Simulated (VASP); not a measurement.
Wanted: the native input for a VASP 6.6.1 run.

```yaml
Task: single point
Functional: PBE
Potentials_or_basis: VASP PAW PBE potentials, release 64 (B, F, C, H)
Cutoff: 520 eV
k_mesh: 1 × 1 × 1
Occupations: fermi-dirac, width 0.05 eV
Spin: no spin polarisation
Dipole_correction: no
Further_INCAR_settings: LREAL = Auto; ALGO = Normal; EDIFF = 1e-06; NBANDS = 88
```

The structure of BH4CF3 lies in POSCAR:

```
BH4CF3
1.0
    8.1432530000      0.0000000000      0.0000000000
    0.0000000000      8.1432530000      0.0000000000
    0.0000000000      0.0000000000      8.1432530000
B F C H
4 12 4 16
Direct
    0.5660514293      0.7567368962      0.4247197035
    0.3499584257      0.1327233723      0.6175664688
    1.0290973398      0.7180300059      0.1827770794
    0.0705737621      0.6621800895      0.7627418674
    0.6995730085      0.7779446371      0.5134925809
    0.5569764319      0.8153129959      0.2742884201
    0.4464186487      0.6562856392      0.4726980729
    0.4024435935      0.2764497186      0.6452458250
    0.4604179681      0.0310318248      0.5711967932
    0.2039111397      0.0794522779      0.6386636888
    0.9721422139      0.8717891978      0.1815981893
    1.1853493929      0.6836702728      0.2205506817
    0.9292969284      0.5835628587      0.1631289118
    0.1540661944      0.5211922066      0.7747763701
    0.0658704820      0.7568596972      0.8979949413
   -0.0096767226      0.7077269980      0.6279677176
    0.2354464487      0.2033462549      0.2269486162
    0.6619467675      0.1027230764      0.9779138632
    0.6233258380      0.5871118090      0.8955634806
    0.8567583495      0.3204370538      0.5036439369
    0.1850488988      0.1939396946      0.3464217555
    0.3623490514      0.2530315588      0.2308045691
    0.1472016159      0.2814968416      0.1547907206
    0.2308536896      0.0720350946      0.1862891893
    0.7180300059      0.1846804956      1.0676323086
    0.6573048879     -0.0273846336      1.0282008922
    0.7307890348      0.1236974953      0.8674420407
    0.5319864187      0.1392195478      0.9675740150
    0.5389246779      0.6208575369      0.9930306721
    0.7082182022      0.6844807597      0.8637948496
    0.5462436203      0.5467102643      0.7943999775
    0.7008624195      0.4787276043      0.9307951012
    0.7631716711      0.2200594775      0.5000827065
    0.9758630857      0.2774566871      0.5090594631
    0.8302087630      0.4022225516      0.6192242830
    0.8296438782      0.4030944390      0.4032418003
```

These files were run (other wordings do the same):

INCAR

```
SYSTEM = BH4CF3
PREC = Accurate ; ENCUT = 520
EDIFF = 1E-6 ; ISMEAR = -1
SIGMA = 0.05 ; LREAL = Auto
LASPH = .True. ; NELM = 120
ALGO = Normal ; ISIF = 2
LWAVE = .False. ; LCHARG = .False.
GGA = PE ; NBANDS = 88
GGA_COMPAT = .False.
```

KPOINTS

```
Automatic mesh
0
Gamma
  1 1 1
  0 0 0
```

Potentials or basis: VASP PAW PBE potentials, release 64 (B, F, C, H).

The run is started by

```bash
$ cat potpaw_PBE.64/B/POTCAR potpaw_PBE.64/F/POTCAR potpaw_PBE.64/C/POTCAR potpaw_PBE.64/H/POTCAR > POTCAR
$ mpirun -np 1 vasp_gam > vasp.out
```

Results of the run:

```json
{
 "Pressure": "1.0 GPa",
 "Largest force": "4.259 eV/Å",
 "Band gap on the k mesh": "6.79 eV"
}
```

Caveat: the k points lie up to 0.77 Å⁻¹ apart.

It took 3.5 min on 1 thread of Intel Xeon 8481C, with other jobs on the host, peak memory 0.55 GiB.
